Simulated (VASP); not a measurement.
# K in VASP: a series of runs

The runs below take K through electric field gradients, with PBEsol.

All numbers are computed with VASP 6.6.1; they aren't measurements. Logs are shortened: lines on timing, memory, paths and dates and some standing lists are left out, and cuts for length are marked.

## (1) The cell of the first run

The structure is tetragonal, space group I4/mmm (No. 139). Conventional cell: a = 5.341 Å, b = 5.341 Å, c = 5.236 Å, α = 90.00°, β = 90.00°, γ = 90.00°.

## (2) Electric field gradients, PBEsol (equal xx and yy strain of +2 %)

INCAR reads:

```
SYSTEM = K
ALGO = Normal
EDIFF = 1E-8
ENCUT = 400
GGA = PS
GGA_COMPAT = .FALSE.
ISIF = 2
ISMEAR = -1
LASPH = .TRUE.
LCHARG = .FALSE.
LEFG = .TRUE.
LREAL = .FALSE.
LWAVE = .FALSE.
NBANDS = 10
NELM = 120
PREC = Accurate
SIGMA = 0.08
```

KPOINTS reads:

```
k-points
0
G
  10 10 10
  0 0 0
```

POSCAR reads:

```
K
1.0
   -2.6703600000      2.6703600000      2.6180000000
    2.6703600000     -2.6703600000      2.6180000000
    2.6703600000      2.6703600000     -2.6180000000
K
1
Direct
    0.0000000000      0.0000000000      0.0000000000
```

Potentials or basis: VASP PAW PBE potentials, release 64 (K_sv).

Launch:

```bash
> cat potpaw_PBE.64/K_sv/POTCAR > POTCAR
> mpirun -np 1 vasp_std > vasp.out
```

OUTCAR:

```text
SYSTEM = K
   EDIFF = 1E-8
   ENCUT = 400
   GGA = PS
   ISIF = 2
   ISMEAR = -1
   LASPH = .TRUE.
   LREAL = .FALSE.
   NELM = 120
   PREC = Accurate

 ion  position               nearest neighbor table
   1  0.000  0.000  0.000-

  LATTYP: Found a body centered tetragonal cell.
 ALAT       =     5.3407200000
 C/A-ratio  =     0.9803921569

  Lattice vectors:

 A1 = (  -2.6703600000,   2.6703600000,   2.6180000000)
 A2 = (   2.6703600000,  -2.6703600000,   2.6180000000)
 A3 = (   2.6703600000,   2.6703600000,  -2.6180000000)

Analysis of symmetry for initial positions (statically):
=====================================================================
 Subroutine PRICEL returns:
 Original cell was already a primitive cell.

 Routine SETGRP: Setting up the symmetry group for a
 body centered tetragonal supercell.

 Subroutine GETGRP returns: Found 16 space group operations
 (whereof 16 operations were pure point group operations)
 out of a pool of 16 trial point group operations.

The static configuration has the point symmetry D_4h.

Analysis of symmetry for dynamics (positions and initial velocities):
=====================================================================
 Subroutine PRICEL returns:
 Original cell was already a primitive cell.

 Routine SETGRP: Setting up the symmetry group for a
 body centered tetragonal supercell.

 Subroutine GETGRP returns: Found 16 space group operations
 (whereof 16 operations were pure point group operations)
 out of a pool of 16 trial point group operations.

The dynamic configuration has the point symmetry D_4h.

 Subroutine INISYM returns: Found 16 space group operations
 (whereof 16 operations are pure point group operations),
 and found     1 'primitive' translations

----------------------------------------------------------------------------------------

                                     Primitive cell

  volume of cell :      74.6740

  direct lattice vectors                    reciprocal lattice vectors
    -2.670360000  2.670360000  2.618000000     0.000000000  0.187240672  0.190985485
[... 125 lines left out ...]
  ---------------------------------------------------
  ext. energy  EPLUGINS =         0.00000000
  ---------------------------------------------------
  free energy    TOTEN  =        -1.13812936 eV

  energy without entropy =       -1.11986238  energy(sigma->0) =       -1.12899587

 E-fermi :  -0.2006     XC(G=0):  -5.6589

 val. band max:       -0.2166196007   @ k =   0.5000   0.2000  -0.0000
 cond. band min:      -0.1847291143   @ k =   0.3000   0.2000   0.0000
 fundamental gap:      0.0318904864
 Fermi energy:        -0.2005749949

 k-point     1 :       0.0000    0.0000    0.0000
  band No.  band energies     occupation
      1     -32.2024      2.00000
      2     -15.7128      2.00000
      3     -15.7126      2.00000
      4     -15.7126      2.00000
      5      -2.3355      2.00000
      6       4.0173      0.00000
      7       4.1165      0.00000
      8       4.1165      0.00000
      9       4.9270      0.00000
     10       5.0582      0.00000
[... 287 lines left out ...]
 k-point    24 :       0.4000    0.3000   -0.0000
  band No.  band energies     occupation
      1     -32.1981      2.00000
      2     -15.7631      2.00000
      3     -15.7504      2.00000
      4     -15.7205      2.00000
      5       0.5352      0.00020
      6       1.2359      0.00000
      7       1.6493      0.00000
      8       4.3242      0.00000
      9       5.0277      0.00000
     10       5.3001      0.00000

 [... further k-points ...]

------------------------ aborting loop because EDIFF is reached ----------------------------------------

  FORCE on cell =-STRESS in cart. coord.  units (eV):
  Direction    XX          YY          ZZ          XY          YZ          ZX
  --------------------------------------------------------------------------------------
  -------------------------------------------------------------------------------------
  Total       -0.0796407     -0.0796407     -0.0795198      0.0000000     -0.0000000      0.0000000
  in kB       -1.7087406     -1.7087406     -1.7061476      0.0000000     -0.0000000      0.0000000
  external PRESSURE =      -1.7078762 kB  Pullay stress =       0.0000000 kB

 VOLUME and BASIS-vectors are now :
 -----------------------------------------------------------------------------
  energy-cutoff  :      400.00
  volume of cell :       74.67
      direct lattice vectors                 reciprocal lattice vectors
    -2.670360000  2.670360000  2.618000000     0.000000000  0.187240672  0.190985485
     2.670360000 -2.670360000  2.618000000     0.187240672  0.000000000  0.190985485
     2.670360000  2.670360000 -2.618000000     0.187240672  0.187240672  0.000000000

 POSITION                                       TOTAL-FORCE (eV/Angst)
 -----------------------------------------------------------------------------------
      0.00000      0.00000      0.00000        -0.000000      0.000000     -0.000000
 -----------------------------------------------------------------------------------
    total drift:                               -0.000000     -0.000000      0.000000

  FREE ENERGIE OF THE ION-ELECTRON SYSTEM (eV)
  ---------------------------------------------------
  free  energy   TOTEN  =        -1.1381293553 eV

  energy  without entropy=       -1.1198623835  energy(sigma->0) =       -1.12899587

 Electric field gradients (V/A^2)
---------------------------------------------------------------------
 ion       V_xx      V_yy      V_zz      V_xy      V_xz      V_yz
---------------------------------------------------------------------
   1      -0.038    -0.038     0.075    -0.001    -0.001    -0.001
---------------------------------------------------------------------

 Electric field gradients after diagonalization (V/A^2)
 (convention: |V_zz| > |V_xx| > |V_yy|)
----------------------------------------------------------------------
 ion       V_xx      V_yy      V_zz     asymmetry (V_yy - V_xx)/ V_zz
----------------------------------------------------------------------
   1      -0.039    -0.037     0.075       0.025
----------------------------------------------------------------------

           NMR quadrupolar parameters

 Cq : quadrupolar parameter    Cq=e*Q*V_zz/h
 eta: asymmetry parameters     (V_yy - V_xx)/ V_zz
 Q  : nuclear electric quadrupole moment in mb (millibarn)
----------------------------------------------------------------------
 ion       Cq(MHz)       eta       Q (mb)
----------------------------------------------------------------------
   1       0.000       0.025       1.000
----------------------------------------------------------------------
```

OSZICAR:

```text
N       E                     dE             d eps       ncg     rms          rms(c)
DAV:   1     0.373330324441E+02    0.37333E+02   -0.31518E+03  2040   0.561E+02
DAV:   2     0.754493384068E-01   -0.37258E+02   -0.36853E+02  2204   0.171E+02
DAV:   3    -0.111139489651E+01   -0.11868E+01   -0.11806E+01  3148   0.240E+01
DAV:   4    -0.113939688999E+01   -0.28002E-01   -0.27935E-01  2848   0.331E+00
DAV:   5    -0.114018672701E+01   -0.78984E-03   -0.78800E-03  3134   0.350E-01    0.193E+00
DAV:   6    -0.113849049564E+01    0.16962E-02   -0.32790E-03  3140   0.381E-01    0.125E+00
DAV:   7    -0.113809862135E+01    0.39187E-03   -0.57439E-03  3038   0.471E-01    0.856E-02
DAV:   8    -0.113811463428E+01   -0.16013E-04   -0.37794E-04  2810   0.211E-01    0.279E-02
DAV:   9    -0.113813098364E+01   -0.16349E-04   -0.20283E-05  2636   0.378E-02    0.176E-02
DAV:  10    -0.113812966775E+01    0.13159E-05   -0.54819E-06  2982   0.181E-02    0.290E-03
DAV:  11    -0.113812935053E+01    0.31722E-06   -0.11545E-07  2502   0.274E-03    0.137E-04
DAV:  12    -0.113812935532E+01   -0.47957E-08   -0.39273E-09  2368   0.354E-04
   1 F= -.11381294E+01 E0= -.11289959E+01  d E =-.182670E-01
```

stdout:

```text
POSCAR found type information on POSCAR K
 POSCAR found :  1 types and       1 ions
 scaLAPACK will be used
 -----------------------------------------------------------------------------
|                                                                             |
|                                                                             |
|     You enforced a specific xc type in the INCAR file but a different       |
|     I HOPE YOU KNOW WHAT YOU ARE DOING!                                     |
|                                                                             |
 -----------------------------------------------------------------------------

 LDA part: xc-table for (Slater+PW92), standard interpolation
 POSCAR, INCAR and KPOINTS ok, starting setup
 FFT: planning ... GRIDC
 FFT: planning ... GRID_SOFT
 FFT: planning ... GRID
 WAVECAR not read
 entering main loop
ion   1
```

It took 76 s on 1 thread of Intel Xeon (Emerald Rapids), shared host; peak memory 0.19 GiB.

Results:

```
Free energy                             : -1.1381 eV
Pressure                                : -0.2 GPa
Band gap on the k mesh                  : zero (an odd number of electrons rules out a gap without spin polarisation)
Largest electric field gradient by atom : K +0.07 V/Å²
```

Caveat: the cell differs from its parent crystal (equal xx and yy strain of +2 %); without QUAD_EFG the Cq values of the log hold for a quadrupole moment of 1 mb, not for the nuclei; the PAW data sets were made with another functional, which shifts forces and pressure a little.

## (3) Electric field gradients, PBEsol (equal xy, yz and zx shear strains of +1 %)

INCAR reads:

```
PREC = Accurate
ENCUT = 400
EDIFF = 1E-8
ISMEAR = -1
SIGMA = 0.08
LREAL = F
LASPH = T
NELM = 120
ALGO = Normal
ISIF = 2
LWAVE = F
LCHARG = F
GGA = PS
LEFG = T
NBANDS = 10
GGA_COMPAT = F
```

KPOINTS reads:

```
Automatic mesh
0
Gamma
  10 10 10
```

POSCAR reads:

```
K
1.0
   -2.5918200000      2.6180000000      2.6180000000
    2.6180000000     -2.5918200000      2.6180000000
    2.6180000000      2.6180000000     -2.5918200000
K
1
Direct
    0.0000000000      0.0000000000      0.0000000000
```

Potentials or basis: VASP PAW PBE potentials, release 64 (K_sv).

Launch:

```bash
> cat potpaw_PBE.64/K_sv/POTCAR > POTCAR
> mpirun -np 1 vasp_std > vasp.out
```

OUTCAR:

```text
PREC = Accurate
   ENCUT = 400
   EDIFF = 1E-8
   ISMEAR = -1
   LREAL = F
   LASPH = T
   NELM = 120
   ISIF = 2
   GGA = PS

 ion  position               nearest neighbor table
   1  0.000  0.000  0.000-

  LATTYP: Found a trigonal (rhomboedric) cell.
 ALAT       =     4.5194445358
 COS(alpha) =    -0.3288480252

  Lattice vectors:

 A1 = (  -2.5918200000,   2.6180000000,   2.6180000000)
 A2 = (   2.6180000000,  -2.5918200000,   2.6180000000)
 A3 = (   2.6180000000,   2.6180000000,  -2.5918200000)

Analysis of symmetry for initial positions (statically):
=====================================================================
 Subroutine PRICEL returns:
 Original cell was already a primitive cell.

 Routine SETGRP: Setting up the symmetry group for a
 trigonal (rhombohedral) supercell.

 Subroutine GETGRP returns: Found 12 space group operations
 (whereof 12 operations were pure point group operations)
 out of a pool of 12 trial point group operations.

The static configuration has the point symmetry D_3d.

Analysis of symmetry for dynamics (positions and initial velocities):
=====================================================================
 Subroutine PRICEL returns:
 Original cell was already a primitive cell.

 Routine SETGRP: Setting up the symmetry group for a
 trigonal (rhombohedral) supercell.

 Subroutine GETGRP returns: Found 12 space group operations
 (whereof 12 operations were pure point group operations)
 out of a pool of 12 trial point group operations.

[... 158 lines left out ...]
      4     -15.5996      2.00000
      5      -2.3078      2.00000
      6       4.1802      0.00000
      7       4.1802      0.00000
      8       4.2507      0.00000
      9       5.1450      0.00000
     10       5.1450      0.00000
[... 287 lines left out ...]
 k-point    24 :       0.4000    0.3000   -0.0000
  band No.  band energies     occupation
      1     -32.0870      2.00000
      2     -15.6590      2.00000
      3     -15.6420      2.00000
      4     -15.6084      2.00000
      5       0.6568      0.00013
      6       1.3073      0.00000
      7       1.7451      0.00000
      8       4.5455      0.00000
      9       5.1915      0.00000
     10       5.4883      0.00000

 [... further k-points ...]

------------------------ aborting loop because EDIFF is reached ----------------------------------------

  FORCE on cell =-STRESS in cart. coord.  units (eV):
  Direction    XX          YY          ZZ          XY          YZ          ZX
  --------------------------------------------------------------------------------------
  -------------------------------------------------------------------------------------
  Total       -0.0181727     -0.0181727     -0.0181727     -0.0114973     -0.0114973     -0.0114973
  in kB       -0.4056894     -0.4056894     -0.4056894     -0.2566674     -0.2566674     -0.2566674
  external PRESSURE =      -0.4056894 kB  Pullay stress =       0.0000000 kB

 VOLUME and BASIS-vectors are now :
 -----------------------------------------------------------------------------
  energy-cutoff  :      400.00
  volume of cell :       71.77
      direct lattice vectors                 reciprocal lattice vectors
    -2.591820000  2.618000000  2.618000000    -0.001900448  0.190044764  0.190044764
     2.618000000 -2.591820000  2.618000000     0.190044764 -0.001900448  0.190044764
     2.618000000  2.618000000 -2.591820000     0.190044764  0.190044764 -0.001900448

 POSITION                                       TOTAL-FORCE (eV/Angst)
 -----------------------------------------------------------------------------------
      0.00000      0.00000      0.00000         0.000000      0.000000      0.000000
 -----------------------------------------------------------------------------------
    total drift:                               -0.000000     -0.000000      0.000000

  FREE ENERGIE OF THE ION-ELECTRON SYSTEM (eV)
  ---------------------------------------------------
  free  energy   TOTEN  =        -1.1397404962 eV

  energy  without entropy=       -1.1216384692  energy(sigma->0) =       -1.13068948

 Electric field gradients (V/A^2)
---------------------------------------------------------------------
 ion       V_xx      V_yy      V_zz      V_xy      V_xz      V_yz
---------------------------------------------------------------------
   1       0.000    -0.000    -0.000    -0.176    -0.176    -0.176
---------------------------------------------------------------------

 Electric field gradients after diagonalization (V/A^2)
 (convention: |V_zz| > |V_xx| > |V_yy|)
----------------------------------------------------------------------
 ion       V_xx      V_yy      V_zz     asymmetry (V_yy - V_xx)/ V_zz
----------------------------------------------------------------------
   1       0.176     0.176    -0.352       0.000
----------------------------------------------------------------------

           NMR quadrupolar parameters

 Cq : quadrupolar parameter    Cq=e*Q*V_zz/h
 eta: asymmetry parameters     (V_yy - V_xx)/ V_zz
 Q  : nuclear electric quadrupole moment in mb (millibarn)
----------------------------------------------------------------------
 ion       Cq(MHz)       eta       Q (mb)
----------------------------------------------------------------------
   1      -0.001       0.000       1.000
----------------------------------------------------------------------
```

OSZICAR:

```text
N       E                     dE             d eps       ncg     rms          rms(c)
DAV:   1     0.368233883458E+02    0.36823E+02   -0.32551E+03  2320   0.571E+02
DAV:   2     0.274809125506E-02   -0.36821E+02   -0.36423E+02  2510   0.173E+02
DAV:   3    -0.111515363995E+01   -0.11179E+01   -0.11102E+01  3682   0.237E+01
DAV:   4    -0.114125191699E+01   -0.26098E-01   -0.26068E-01  3038   0.336E+00
DAV:   5    -0.114212101721E+01   -0.86910E-03   -0.86894E-03  3686   0.388E-01    0.203E+00
DAV:   6    -0.114018257153E+01    0.19384E-02   -0.34475E-03  3520   0.399E-01    0.131E+00
DAV:   7    -0.113971768209E+01    0.46489E-03   -0.60894E-03  3382   0.491E-01    0.893E-02
DAV:   8    -0.113972649338E+01   -0.88113E-05   -0.46899E-04  3156   0.228E-01    0.285E-02
DAV:   9    -0.113974221284E+01   -0.15719E-04   -0.21151E-05  3080   0.378E-02    0.193E-02
DAV:  10    -0.113974082532E+01    0.13875E-05   -0.61105E-06  3462   0.190E-02    0.321E-03
DAV:  11    -0.113974051283E+01    0.31249E-06   -0.13063E-07  2842   0.300E-03    0.391E-04
DAV:  12    -0.113974047856E+01    0.34274E-07   -0.74814E-09  2852   0.457E-04    0.807E-05
DAV:  13    -0.113974050768E+01   -0.29120E-07   -0.11276E-09  1596   0.207E-04    0.895E-05
DAV:  14    -0.113974049557E+01    0.12109E-07   -0.44976E-10  1484   0.124E-04    0.217E-05
DAV:  15    -0.113974049619E+01   -0.62437E-09   -0.22226E-10  1388   0.615E-05
   1 F= -.11397405E+01 E0= -.11306895E+01  d E =-.181020E-01
```

stdout:

```text
POSCAR found type information on POSCAR K
 POSCAR found :  1 types and       1 ions
 scaLAPACK will be used
 -----------------------------------------------------------------------------
|                                                                             |
|                                                                             |
|     You enforced a specific xc type in the INCAR file but a different       |
|     I HOPE YOU KNOW WHAT YOU ARE DOING!                                     |
|                                                                             |
 -----------------------------------------------------------------------------

 LDA part: xc-table for (Slater+PW92), standard interpolation
 POSCAR, INCAR and KPOINTS ok, starting setup
 FFT: planning ... GRIDC
 FFT: planning ... GRID_SOFT
 FFT: planning ... GRID
 WAVECAR not read
 entering main loop
ion   1
```

Wall time 77 s (1 thread of Intel Xeon 8481C, shared host); peak memory 0.19 GiB.

Results:

| Item | Value |
| --- | --- |
| Free energy | -1.1397 eV |
| Pressure | 0.0 GPa |
| Band gap on the k mesh | zero (an odd number of electrons rules out a gap without spin polarisation) |
| Largest electric field gradient by atom | K -0.4 V/Å² |

Electric field gradients, principal values (V/Å²):
```tsv
atom	least	middle	greatest (by size)
1 K	0.176	0.176	-0.352
```

Caveat: the cell differs from its parent crystal (equal xy, yz and zx shear strains of +1 %); without QUAD_EFG the Cq values of the log hold for a quadrupole moment of 1 mb, not for the nuclei; the PAW data sets were made with another functional, which shifts forces and pressure a little.

The gap in the log of VASP goes by the Fermi energy; the results here count the filled bands.